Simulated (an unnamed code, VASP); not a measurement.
## Mo6CO in VASP and in the unnamed code

INCAR

```
PREC = Accurate
ENCUT = 520
EDIFF = 1E-7
ISMEAR = 0
SIGMA = 0.1
LREAL = False
LASPH = True
NELM = 80
ALGO = Normal
ISIF = 2
LWAVE = False
LCHARG = False
LDIPOL = True
IDIPOL = 3
DIPOL = 0.5 0.5 0.333
GGA = PE
NBANDS = 57
```

KPOINTS

```
regular mesh
0
Gamma
  6 6 1
```

POSCAR

```
Mo6CO
1.0
    4.4695355114      0.0000000000      0.0000000000
   -2.2347677557      3.8707312960      0.0000000000
    0.0000000000      0.0000000000     22.2594351375
Mo C O
6 1 1
Direct
    0.6666666667      0.3333333333      0.1796990793
    0.3333333333      0.6666666667      0.2206857490
    0.0000000000      0.0000000000      0.2616724188
    0.6666666667      0.3333333333      0.2990140341
    0.3333333333      0.6666666667      0.3355214634
    0.0000000000      0.0000000000      0.3710532224
    0.1666666667      0.3333333333      0.4752786884
    0.2415879097      0.4831758193      0.5204096391
```

Input for the unnamed code:

```yaml
crystal:
  lattice:
    - [4.4695355114, 0.0, 0.0]
    - [-2.2347677557, 3.870731296, 0.0]
    - [0.0, 0.0, 22.2594351375]
  atoms:
    - { symbol: Mo, position: [0.6666666667, 0.3333333333, 0.1796990793] }
    - { symbol: Mo, position: [0.3333333333, 0.6666666667, 0.220685749] }
    - { symbol: Mo, position: [0.0, 0.0, 0.2616724188] }
    - { symbol: Mo, position: [0.6666666667, 0.3333333333, 0.2990140341] }
    - { symbol: Mo, position: [0.3333333333, 0.6666666667, 0.3355214634] }
    - { symbol: Mo, position: [0.0, 0.0, 0.3710532224] }
    - { symbol: C, position: [0.1666666667, 0.3333333333, 0.4752786884] }
    - { symbol: O, position: [0.2415879097, 0.4831758193, 0.5204096391] }
basis:
  ecutwfc: 420
kpoints:
  mp_grid: { grid: [6, 6, 1] }
hamiltonian:
  xc: pbe
scf:
  occupations: { method: gaussian, width: 0.1 }
output:
  forces: true
  eigenvalues: true
efield:
  axis: 3
  dipole_correction: true
  ramp_width: 0.04
```

Alike in both runs: task single point; functional PBE; k mesh 6 × 6 × 1; occupations gaussian, width 0.1 eV; no spin polarisation.

```csv
,VASP,unnamed code
version,VASP 6.6.1,unnamed code
potentials or method,"VASP PAW PBE potentials, release 64 (Mo_sv, C, O)","scalar-relativistic, plane waves, PAW"
plane-wave cutoff (eV),520,420
valence electrons in the cell,94,94
```

```tsv
	VASP	unnamed code	unnamed code less VASP
gap on the k mesh at the Fermi level (eV)	none	none	-
rms of the force components (eV/Å)	0.650	0.696	+0.0457
```

Atom by atom the forces differ by 0.229 eV/Å (rms over components). A gap of «none» marks a metal or a gap that the smearing closes.

Noted on VASP's run: the standard files for N, O and F lose accuracy on very short bonds.

How long it took:

|  | VASP | unnamed code |
| --- | --- | --- |
| wall time | not given | 3.9 s |
| run on | 1 core | 2 threads |
| processor | AMD EPYC 9R45 (Zen 5) | AMD EPYC 9R45 (Zen 5) |
| launch command | `mpirun -np 1 vasp_std > vasp.out` | `dft run input.yaml --threads 2 --pin off --max-ram 6144MiB --backend cpu --events-out ev --progress --plain --runs-dir out` |

Each time is that of a single run on a host shared with other jobs, which can slow it. A run may also have computed things that aren't shown. The unnamed code was a development build.
